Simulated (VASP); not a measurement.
A run of VASP 6.6.1 is set up as follows.

File INCAR:

```
SYSTEM = C
  ALGO = Normal
  DIPOL = 0.5 0.5 0.700
  EDIFF = 1E-6
  ENCUT = 520
  GGA = PS
  GGA_COMPAT = .False.
  IDIPOL = 3
  ISIF = 2
  ISMEAR = 0
  LASPH = .True.
  LCHARG = .False.
  LDIPOL = .True.
  LREAL = .False.
  LWAVE = .False.
  NBANDS = 26
  NELM = 120
  NELMDL = -8
  PREC = Accurate
  SIGMA = 0.04
```

KPOINTS

```
k-points
0
Gamma
  9 9 1
  0 0 0
```

Contents of POSCAR:

```
C
1.0
    4.9173767919      0.0000000000      0.0000000000
   -2.4586883960      4.2585732218      0.0000000000
    0.0000000000      0.0000000000     21.8358515738
C
8
Direct
    0.4999721007      0.6666007881      0.7003048033
    0.4999620208      0.1666945660      0.7003048033
    1.0000000000      0.6666666667      0.7002210354
    1.0000658785      0.1667046459      0.7003048033
    0.6666007881      0.4999721007      0.7003048033
    0.6666666667      1.0000000000      0.7002210354
    0.1666945660      0.4999620208      0.7003048033
    0.1667046459      1.0000658785      0.7003048033
```

Potentials or basis: VASP PAW PBE potentials, release 64 (C).

Launch:

```bash
$ cat potpaw_PBE.64/C/POTCAR > POTCAR
$ mpirun -np 1 vasp_std > vasp.out
```

Task: Estimate the largest force.

Result: 0.024 eV/Å.

Task: Predict the band gap on the k mesh.

Result: Zero (filled and empty bands touch).

Forces in eV/Å, atoms in the order of the input:
```
C   -0.002  0.023 -0.008
C    0.021 -0.010 -0.008
C    0.000  0.000  0.024
C   -0.019 -0.013 -0.008
C    0.021  0.010 -0.008
C    0.000  0.000  0.024
C   -0.019  0.013 -0.008
C   -0.002 -0.023 -0.008
```

Caveat: the PAW data sets were made with another functional, which shifts forces and pressure a little.

Time and hardware: the PBEsol single point behind this (8 atoms in its input) took 6.6 min (wall time) on one MPI rank of Intel Xeon 8481C. The host was shared with other jobs.
